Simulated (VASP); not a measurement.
# Zn4O7 (a cell with a defect) in VASP: a series of runs

Zn4O7 (a cell with a defect) is run at these levels: PBE; tasks: single point.

All numbers are computed with VASP 6.6.1; they aren't measurements. Logs are shortened: lines on timing, memory, paths and dates and some standing lists are left out, and cuts for length are marked.

## (1) The cell of the first run

The cell holds a defect, 11 atoms: a = 4.949 Å, b = 4.949 Å, c = 4.949 Å, α = 90.00°, β = 90.00°, γ = 90.00°.

## (2) Single point, PBE

Input file INCAR:

```
SYSTEM = Zn4O7
PREC     = Accurate       ! precision mode
ENCUT    = 520            ! plane-wave cutoff, eV
EDIFF    = 1E-6           ! SCF threshold, eV
ISMEAR   = 0              ! smearing method
SIGMA    = 0.05           ! smearing width, eV
LREAL    = .FALSE.        ! projectors in reciprocal space
LASPH    = .TRUE.         ! aspherical terms in the spheres
NELM     = 120            ! most SCF steps
ALGO     = Normal         ! electronic algorithm
ISIF     = 2              ! what is computed and relaxed
LWAVE    = .FALSE.        ! write WAVECAR
LCHARG   = .FALSE.        ! write CHGCAR
GGA      = PE             ! functional
NBANDS   = 56             ! bands
GGA_COMPAT= .FALSE.
```

Input file KPOINTS:

```
regular mesh
0
G
  4 4 4
  0 0 0
```

Input file POSCAR:

```
Zn4O7
1.0
    4.9489338490      0.0000000000      0.0000000000
    0.0000000000      4.9489338490      0.0000000000
    0.0000000000      0.0000000000      4.9489338490
Zn O
4 7
Direct
    0.0000000000      0.5000000000      0.5000000000
    0.5000000000      0.5000000000      0.0000000000
    0.5000000000      0.0000000000      0.5000000000
    0.0000000000      0.0000000000      0.0000000000
    0.0871646303      0.9128353697      0.4128353697
    0.9128353697      0.4128353697      0.0871646303
    0.5871646303      0.5871646303      0.5871646303
    0.4128353697      0.4128353697      0.4128353697
    0.0871646303      0.5871646303      0.9128353697
    0.9128353697      0.0871646303      0.5871646303
    0.5023362303      0.9357946424      0.0642053576
```

Potentials or basis: VASP PAW PBE potentials, release 64 (Zn, O).

On the command line:

```console
> cat potpaw_PBE.64/Zn/POTCAR potpaw_PBE.64/O/POTCAR > POTCAR
> mpirun -np 1 vasp_std > vasp.out
```

OUTCAR:

```text
SYSTEM = Zn4O7
   PREC = Accurate
   ENCUT = 520
   EDIFF = 1E-6
   ISMEAR = 0
   LREAL = .FALSE.
   LASPH = .TRUE.
   NELM = 120
   ISIF = 2
   GGA = PE

 ion  position               nearest neighbor table
   1  0.000  0.500  0.500-   5 2.13   6 2.13   7 2.13   8 2.13   9 2.13  10 2.13
   2  0.500  0.500  0.000-   6 2.13   7 2.13   8 2.13   9 2.13  11 2.18
   3  0.500  0.000  0.500-   5 2.13   7 2.13   8 2.13  10 2.13  11 2.18
   4  0.000  0.000  0.000-   5 2.13   6 2.13   9 2.13  10 2.13  11 2.50
   5  0.087  0.913  0.413-  10 1.49   3 2.13   4 2.13   1 2.13
   6  0.913  0.413  0.087-   9 1.49   2 2.13   4 2.13   1 2.13
   7  0.587  0.587  0.587-   8 1.49   2 2.13   3 2.13   1 2.13
   8  0.413  0.413  0.413-   7 1.49   2 2.13   3 2.13   1 2.13
   9  0.087  0.587  0.913-   6 1.49   2 2.13   4 2.13   1 2.13
  10  0.913  0.087  0.587-   5 1.49   3 2.13   4 2.13   1 2.13
  11  0.502  0.936  0.064-   2 2.18   3 2.18   4 2.50

  LATTYP: Found a simple cubic cell.
 ALAT       =     4.9489338490

  Lattice vectors:

 A1 = (   4.9489338490,   0.0000000000,   0.0000000000)
 A2 = (   0.0000000000,   4.9489338490,   0.0000000000)
 A3 = (   0.0000000000,   0.0000000000,   4.9489338490)

Analysis of symmetry for initial positions (statically):
=====================================================================
 Subroutine PRICEL returns:
 Original cell was already a primitive cell.

 Routine SETGRP: Setting up the symmetry group for a
 simple cubic supercell.

 Subroutine GETGRP returns: Found  1 space group operations
 (whereof  1 operations were pure point group operations)
 out of a pool of 48 trial point group operations.

The static configuration has the point symmetry C_1 .

Analysis of symmetry for dynamics (positions and initial velocities):
=====================================================================
 Subroutine PRICEL returns:
 Original cell was already a primitive cell.

 Routine SETGRP: Setting up the symmetry group for a
 simple cubic supercell.

 Subroutine GETGRP returns: Found  1 space group operations
 (whereof  1 operations were pure point group operations)
 out of a pool of 48 trial point group operations.

The dynamic configuration has the point symmetry C_1 .

 Subroutine INISYM returns: Found  1 space group operations
 (whereof  1 operations are pure point group operations),
 and found     1 'primitive' translations

----------------------------------------------------------------------------------------

                                     Primitive cell

  volume of cell :     121.2090

  direct lattice vectors                    reciprocal lattice vectors
     4.948933849  0.000000000  0.000000000     0.202063723  0.000000000  0.000000000
     0.000000000  4.948933849  0.000000000     0.000000000  0.202063723  0.000000000
     0.000000000  0.000000000  4.948933849     0.000000000  0.000000000  0.202063723

  length of vectors
     4.948933849  4.948933849  4.948933849     0.202063723  0.202063723  0.202063723

  position of ions in fractional coordinates (direct lattice)
     0.000000000  0.500000000  0.500000000
     0.500000000  0.500000000  0.000000000
     0.500000000  0.000000000  0.500000000
     0.000000000  0.000000000  0.000000000
     0.087164630  0.912835370  0.412835370
     0.912835370  0.412835370  0.087164630
     0.587164630  0.587164630  0.587164630
     0.412835370  0.412835370  0.412835370
     0.087164630  0.587164630  0.912835370
     0.912835370  0.087164630  0.587164630
     0.502336230  0.935794642  0.064205358

  ion indices of the primitive-cell ions
   primitive index   ion index
                 1           1
                 2           2
                 3           3
                 4           4
                 5           5
                 6           6
                 7           7
                 8           8
                 9           9
                10          10
                11          11

----------------------------------------------------------------------------------------

 KPOINTS: regular mesh

Automatic generation of k-mesh.
 Grid dimensions read from file:
 generate k-points for:    4    4    4

 Generating k-lattice:

  Cartesian coordinates                     Fractional coordinates (reciprocal lattice)
     0.050515931  0.000000000  0.000000000     0.250000000  0.000000000  0.000000000
     0.000000000  0.050515931  0.000000000     0.000000000  0.250000000  0.000000000
     0.000000000  0.000000000  0.050515931     0.000000000  0.000000000  0.250000000

  Length of vectors
     0.050515931  0.050515931  0.050515931

  Shift w.r.t. Gamma in fractional coordinates (k-lattice)
     0.000000000  0.000000000  0.000000000

 Subroutine IBZKPT returns following result:
 ===========================================

 Found     36 irreducible k-points:

 Following reciprocal coordinates:
            Coordinates               Weight
  0.000000  0.000000  0.000000      1.000000
  0.250000  0.000000  0.000000      2.000000
  0.000000  0.250000  0.000000      2.000000
  0.000000  0.000000  0.250000      2.000000
  0.500000  0.000000  0.000000      1.000000
  0.000000  0.500000  0.000000      1.000000
[... 16 lines left out ...]
  0.250000  0.250000  0.250000      2.000000
 -0.250000  0.250000  0.250000      2.000000
 [... further k-points ...]
   k-points           NKPTS =     36   k-points in BZ     NKDIM =     36   number of bands    NBANDS=     56
   number of dos      NEDOS =    301   number of ions     NIONS =     11
   total plane-waves  NPLWV =  64000
   dimension x,y,z NGX =    40 NGY =   40 NGZ =   40
   dimension x,y,z NGXF=    80 NGYF=   80 NGZF=   80
   ions per type =               4   7
   NGX,Y,Z   is equivalent  to a cutoff of  13.44, 13.44, 13.44 a.u.
   NGXF,Y,Z  is equivalent  to a cutoff of  26.87, 26.87, 26.87 a.u.
 SYSTEM =  Zn4O7
   PREC   = accura    normal or accurate (medium, high low for compatibility)
   ISTART =      0    job   : 0-new  1-cont  2-samecut
   ICHARG =      2    charge: 1-file 2-atom 10-const
   ISPIN  =      1    spin polarized calculation?
   LNONCOLLINEAR =      F non collinear calculations
   LSORBIT =      F    spin-orbit coupling
   LASPH  =      T    aspherical Exc in radial PAW
   ENCUT  =  520.0 eV  38.22 Ry    6.18 a.u.   9.20  9.20  9.20*2*pi/ulx,y,z
   NELM   =    120;   NELMIN=  2; NELMDL= -5     # of ELM steps
   EDIFF  = 0.1E-05   stopping-criterion for ELM
   LREAL  =      F    real-space projection
[... 7 lines left out ...]
   TEBEG  =    0.0;   TEEND  =   0.0 temperature during run
   PSTRESS=    0.0 pullay stress
   NELECT =      90.0000    total number of electrons
   NUPDOWN=      -1.0000    fix difference up-down
   EMIN   =  10.00;   EMAX   =-10.00  energy-range for DOS
   EFERMI =   0.00;   METHOD = LEGACY
   ISMEAR =     0;   SIGMA  =   0.05  broadening in eV -4-tet -1-fermi 0-gaus
   EFERMI_NEDOS =   21; number of points for ismear=-14 and -15
   IALGO  =     38    algorithm
   IMIX   =      4    mixing-type and parameters
     AMIX     =   0.40;   BMIX     =  1.00
     AMIX_MAG =   1.60;   BMIX_MAG =  1.00
  volume/ion in A,a.u.               =      11.02        74.36
  Fermi-wavevector in a.u.,A,eV,Ry     =   1.482441  2.801407 29.900580  2.197631
  Thomas-Fermi vector in A             =   2.596226
   LORBIT       =      0    0 simple, 1 ext, 2 COOP (PROOUT), +10 PAW based schemes
   GGA     = PE    functional components
   LHFCALC =     F    Hartree Fock is set to
   AEXX    =    0.0000 exact exchange contribution
   IVDW    =     0    specifies the selected vdW correction
   LEPSILON=     F    determine dielectric tensor
   LRPA    =     F    only Hartree local field effects (RPA)
 non-spin polarized calculation
 Gauss-broadening in eV      SIGMA  =   0.05
  energy-cutoff  :      520.00
  volume of cell :      121.21
 maximum number of plane-waves:      3294
 NGX is ok and might be reduce to    40
   NGX = 19   NGY = 19   NGZ = 19

 number of electron      89.9999988 magnetization

 Free energy of the ion-electron system (eV)
  ---------------------------------------------------
  ext. energy  EPLUGINS =         0.00000000
  ---------------------------------------------------
  free energy    TOTEN  =       -46.86894119 eV

  energy without entropy =      -46.86894119  energy(sigma->0) =      -46.86894119

 E-fermi :   2.2149     XC(G=0): -11.0217

 val. band max:        1.9402499575   @ k =   0.0000   0.0000   0.5000
 cond. band min:       3.4822746004   @ k =   0.0000   0.0000   0.0000
 fundamental gap:      1.5420246429
 Fermi energy:         2.2149387542

 k-point     1 :       0.0000    0.0000    0.0000
  band No.  band energies     occupation
      1     -20.0522      2.00000
      2     -19.5381      2.00000
      3     -19.5168      2.00000
      4     -13.9342      2.00000
      5     -13.8627      2.00000
      6     -13.6818      2.00000
[... 48 lines left out ...]
     55      11.7596      0.00000
     56      12.6876      0.00000

 k-point     2 :       0.2500    0.0000    0.0000
  band No.  band energies     occupation
      1     -19.9799      2.00000
      2     -19.5767      2.00000
      3     -19.5238      2.00000
      4     -14.0410      2.00000
      5     -13.8545      2.00000
      6     -13.6842      2.00000
[... 48 lines left out ...]
     55      11.5522      0.00000
     56      11.9643      0.00000

 k-point     3 :       0.0000    0.2500    0.0000
  band No.  band energies     occupation
      1     -19.9786      2.00000
      2     -19.5868      2.00000
      3     -19.5149      2.00000
      4     -14.0241      2.00000
      5     -13.8657      2.00000
      6     -13.6881      2.00000
[... 1172 lines left out ...]
 k-point    23 :       0.2500    0.2500    0.2500
  band No.  band energies     occupation
      1     -19.8515      2.00000
      2     -19.5927      2.00000
      3     -19.5712      2.00000
      4     -14.1078      2.00000
      5     -13.9187      2.00000
      6     -13.8064      2.00000
[... 48 lines left out ...]
     55      10.9875      0.00000
     56      11.2488      0.00000

 k-point    24 :      -0.2500    0.2500    0.2500
  band No.  band energies     occupation
      1     -19.8513      2.00000
      2     -19.5917      2.00000
      3     -19.5723      2.00000
      4     -14.1002      2.00000
      5     -13.9319      2.00000
      6     -13.8021      2.00000
[... 48 lines left out ...]
     55      10.8851      0.00000
     56      11.2809      0.00000

 [... further k-points ...]
[... 5 lines left out ...]
  --------------------------------------------------------------------------------------
  -------------------------------------------------------------------------------------
  Total       -3.6239884     -3.5892926     -3.4870890      2.0370055      1.7111784     -2.1732550
  in kB      -47.9029696    -47.4443500    -46.0933916     26.9257517     22.6188709    -28.7267390
  external PRESSURE =     -47.1469037 kB  Pullay stress =       0.0000000 kB

 VOLUME and BASIS-vectors are now :
 -----------------------------------------------------------------------------
  energy-cutoff  :      520.00
  volume of cell :      121.21
      direct lattice vectors                 reciprocal lattice vectors
     4.948933849  0.000000000  0.000000000     0.202063723  0.000000000  0.000000000
     0.000000000  4.948933849  0.000000000     0.000000000  0.202063723  0.000000000
     0.000000000  0.000000000  4.948933849     0.000000000  0.000000000  0.202063723

 POSITION                                       TOTAL-FORCE (eV/Angst)
 -----------------------------------------------------------------------------------
      0.00000      2.47447      2.47447        -0.013305      0.089350     -0.045456
      2.47447      2.47447      0.00000         0.123598      1.077961      0.371558
      2.47447      0.00000      2.47447         0.130690     -0.358122     -1.062449
      0.00000      0.00000      0.00000        -0.219007     -0.312426      0.317544
      0.43137      4.51756      2.04309        -0.047656      0.040070     -0.015942
      4.51756      2.04309      0.43137        -0.319065     -0.425486     -0.051268
      2.90584      2.90584      2.90584         0.005837      0.080954      0.289629
      2.04309      2.04309      2.04309        -0.077923     -0.498580      0.087288
      0.43137      2.90584      4.51756         0.123427     -0.162700     -0.168899
      4.51756      0.43137      2.90584        -0.273663      0.106352      0.655541
      2.48603      4.63119      0.31775         0.567068      0.362626     -0.377545
 -----------------------------------------------------------------------------------
    total drift:                                0.000230     -0.000125     -0.000237

  FREE ENERGIE OF THE ION-ELECTRON SYSTEM (eV)
  ---------------------------------------------------
  free  energy   TOTEN  =       -46.8689411894 eV

  energy  without entropy=      -46.8689411894  energy(sigma->0) =      -46.86894119
```

It took 6.8 min on 1 thread of AMD EPYC 9755, shared host; peak memory 0.3 GiB.

What came out:

```yaml
Free_energy: -46.8689 eV
Pressure: -4.7 GPa
Largest_force: 1.147 eV/Å
Band_gap_on_the_k_mesh: 1.54 eV
```

Forces in eV/Å, atoms in the order of the input:
```
Zn  -0.013  0.089 -0.045
Zn   0.124  1.078  0.372
Zn   0.131 -0.358 -1.062
Zn  -0.219 -0.312  0.318
O   -0.048  0.040 -0.016
O   -0.319 -0.425 -0.051
O    0.006  0.081  0.290
O   -0.078 -0.499  0.087
O    0.123 -0.163 -0.169
O   -0.274  0.106  0.656
O    0.567  0.363 -0.378
```

Stress tensor (GPa, compression positive):
```
-4.79  2.69 -2.87
 2.69 -4.74  2.26
-2.87  2.26 -4.61
```

Caveat: the cell differs from its parent crystal (atoms taken out, atom 11 moved 0.250 of the way to it and -0.250 Å across, host rigid).

## (3) Single point, PBE

Input file INCAR:

```
PREC = Accurate ; ENCUT = 520
EDIFF = 1E-6 ; ISMEAR = 0
SIGMA = 0.05 ; LREAL = False
LASPH = True ; NELM = 120
ALGO = Normal ; ISIF = 2
LWAVE = False ; LCHARG = False
GGA = PE ; NBANDS = 56
GGA_COMPAT = False
```

Input file KPOINTS:

```
Automatic mesh
0
Gamma
  4 4 4
```

POSCAR: that of step 2 with these lines changed.

```diff
@@ -18,2 +18,2 @@
     0.9128353697      0.0871646303      0.5871646303
-    0.5023362303      0.9357946424      0.0642053576
+    0.6696567999      0.9540814545      0.0459185455
```

Potentials or basis: VASP PAW PBE potentials, release 64 (Zn, O).

On the command line:

```console
> cat potpaw_PBE.64/Zn/POTCAR potpaw_PBE.64/O/POTCAR > POTCAR
> mpirun -np 1 vasp_std > vasp.out
```

It took 7.6 min on 1 thread of AMD EPYC 9755, shared host; peak memory 0.3 GiB.

It converged, with:

* Free energy: -45.4304 eV
* Pressure: 1.9 GPa
* Largest force: 8.599 eV/Å
* Band gap on the k mesh: 1.22 eV

Forces in eV/Å, atoms in the order of the input:
```
Zn  -0.152  0.038 -0.106
Zn   0.745  0.926  0.246
Zn   0.742 -0.280 -0.936
Zn   4.410  0.492 -0.518
O    1.063  0.004  0.109
O    0.275  0.193  0.029
O   -0.155  0.179  0.326
O   -0.153 -0.442 -0.157
O    1.217 -0.025 -0.211
O    0.407  0.266 -0.045
O   -8.398 -1.351  1.262
```

Stress tensor (GPa, compression positive):
```
 9.72  3.05 -3.10
 3.05 -1.79  1.40
-3.10  1.40 -2.10
```

Levels at points of the mesh, in eV from the valence-band top:
```tsv
k point	band 43	band 44	band 45	band 46	band 47	band 48
(0.00, 0.00, 0.00)	-0.35	-0.20	-0.04	1.22	3.07	3.25
(0.50, 0.00, 0.00)	-0.88	-0.08	0.00	1.83	2.52	3.20
(0.00, 0.50, 0.00)	-0.58	-0.54	-0.09	1.77	2.64	3.29
(0.00, 0.00, 0.50)	-0.79	-0.48	-0.08	1.79	2.71	3.25
(0.50, 0.50, 0.00)	-0.81	-0.60	-0.26	2.31	2.72	3.08
(0.00, 0.50, 0.50)	-1.01	-0.62	-0.50	2.37	2.60	2.97
(0.50, 0.00, 0.50)	-0.82	-0.53	-0.21	2.30	2.61	2.97
(0.50, 0.50, 0.50)	-0.76	-0.72	-0.53	2.83	3.03	3.34
```

Caveat: the cell differs from its parent crystal (atoms taken out, atom 11 moved 0.000 of the way to it and +0.500 Å across, host rigid).

## (4) Single point, PBE

Input file INCAR:

```
SYSTEM = Zn4O7
ALGO = Normal
EDIFF = 1E-6
ENCUT = 520
GGA = PE
GGA_COMPAT = .False.
ISIF = 2
ISMEAR = 0
LASPH = .True.
LCHARG = .True.
LELF = .True.
LREAL = .False.
LVHAR = .True.
LWAVE = .False.
NBANDS = 56
NELM = 120
PREC = Accurate
SIGMA = 0.05
```

Input file KPOINTS:

```
k-points
0
Gamma
  4 4 4
  0 0 0
```

POSCAR: that of step 3 with these lines changed.

```diff
@@ -18,2 +18,2 @@
     0.9128353697      0.0871646303      0.5871646303
-    0.6696567999      0.9540814545      0.0459185455
+    0.6272425999      0.9655610909      0.0344389091
```

On the command line:

```console
> cat potpaw_PBE.64/Zn/POTCAR potpaw_PBE.64/O/POTCAR > POTCAR
> mpirun -np 1 vasp_std > vasp.out
```

Wall time 7.4 min (1 thread of AMD EPYC 9755, shared host); peak memory 0.3 GiB.

It converged, with:

```yaml
Free_energy: -46.4763 eV
Pressure: -2.5 GPa
Largest_force: 3.327 eV/Å
Band_gap_on_the_k_mesh: 1.38 eV
```

Forces in eV/Å, atoms in the order of the input:
```
Zn  -0.122  0.021 -0.082
Zn   0.616  0.783  0.213
Zn   0.615 -0.230 -0.794
Zn   0.146 -0.161  0.139
O    0.768  0.018 -0.118
O    0.178  0.116  0.025
O   -0.127  0.190  0.255
O   -0.147 -0.420 -0.121
O    0.958  0.096 -0.138
O    0.335  0.196  0.054
O   -3.221 -0.610  0.566
```

Stress tensor (GPa, compression positive):
```
 0.27  2.34 -2.34
 2.34 -3.74  2.12
-2.34  2.12 -3.89
```

Levels at points of the mesh, in eV from the valence-band top:
| k point | band 42 | band 43 | band 44 | band 45 | band 46 | band 47 | band 48 | band 49 |
| --- | --- | --- | --- | --- | --- | --- | --- | --- |
| (0.00, 0.00, 0.00) | -0.80 | -0.32 | -0.14 | -0.04 | 1.38 | 3.21 | 3.32 | 3.46 |
| (0.50, 0.00, 0.00) | -1.13 | -1.01 | -0.27 | 0.00 | 1.96 | 2.67 | 3.23 | 4.14 |
| (0.00, 0.50, 0.00) | -1.19 | -0.74 | -0.51 | -0.08 | 1.91 | 2.75 | 3.32 | 3.93 |
| (0.00, 0.00, 0.50) | -1.05 | -0.85 | -0.49 | -0.09 | 1.93 | 2.79 | 3.27 | 3.93 |
| (0.50, 0.50, 0.00) | -1.30 | -0.97 | -0.60 | -0.37 | 2.52 | 2.80 | 3.09 | 3.83 |
| (0.00, 0.50, 0.50) | -1.39 | -1.10 | -0.60 | -0.49 | 2.56 | 2.74 | 3.01 | 3.98 |
| (0.50, 0.00, 0.50) | -1.31 | -0.98 | -0.55 | -0.37 | 2.52 | 2.77 | 2.99 | 3.96 |
| (0.50, 0.50, 0.50) | -1.91 | -0.86 | -0.78 | -0.68 | 3.15 | 3.28 | 3.44 | 3.57 |

Caveat: the cell differs from its parent crystal (atoms taken out, atom 11 moved 0.125 of the way to it and +0.375 Å across, host rigid).

## (5) Overview

| cell | gap on the mesh (eV) | pressure (GPa) | largest force (eV/Å) |
| --- | --- | --- | --- |
| as given, atomic positions A | 1.54 | -4.7 | 1.15 |
| as given, atomic positions B | 1.22 | 1.9 | 8.60 |
| as given, atomic positions C | 1.38 | -2.5 | 3.33 |

Alike in all rows: task single point; level PBE; potentials or basis VASP PAW PBE potentials, release 64 (Zn, O); no spin polarisation; k mesh 4 × 4 × 4; cutoff (eV) 520; smearing gaussian 0.05 eV.

Absolute energies hang on the potentials; compare differences alone.
